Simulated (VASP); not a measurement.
## CaS: vibrations by perturbation theory with LDA

CaS:

```
Ca S
1.0
     0.00000    2.84300    2.84300
     2.84300    0.00000    2.84300
     2.84300    2.84300    0.00000
Ca S
1 1
Cartesian
  0.0000 0.0000 0.0000
  2.8430 2.8430 2.8430
```

- Program: VASP 6.6.1
- Task: vibrations by perturbation theory
- Functional: LDA
- Potentials or basis: VASP PAW LDA potentials, release 64 (Ca_sv, S)
- Cutoff: 500 eV
- k mesh: 6 × 6 × 6
- Occupations: gaussian, width 0.01 eV
- Spin: no spin polarisation
- Dipole correction: no
- Further INCAR settings: ALGO = Normal; EDIFF = 1e-08; IBRION = 8; NSW = 1

- Electronic dielectric tensor (diagonal): 5.31
- Born charges (mean of the diagonal): Ca +2.39; S -2.39 e
- Highest phonon frequency at Γ, LO-TO splitting left out: 212 cm⁻¹

Phonon frequencies in cm⁻¹ (negative: imaginary):
```csv
q point,frequencies
"(0.000, 0.000, 0.000)",0 0 0 212 212 212
```

Electronic dielectric tensor:
```
5.31 0.00 0.00
0.00 5.31 0.00
0.00 0.00 5.31
```

Born effective charge tensors (e):
atom 1, Ca
```
2.39 0.00 0.00
0.00 2.39 0.00
0.00 0.00 2.39
```
atom 2, S
```
-2.39  0.00  0.00
 0.00 -2.39  0.00
 0.00  0.00 -2.39
```

It took 4.1 min on 1 thread of AMD EPYC 7R13 Processor (Zen 3) (shared host), peak memory 0.17 GiB.

Caveat: the cell stands under pressure or tension, which shifts response properties.
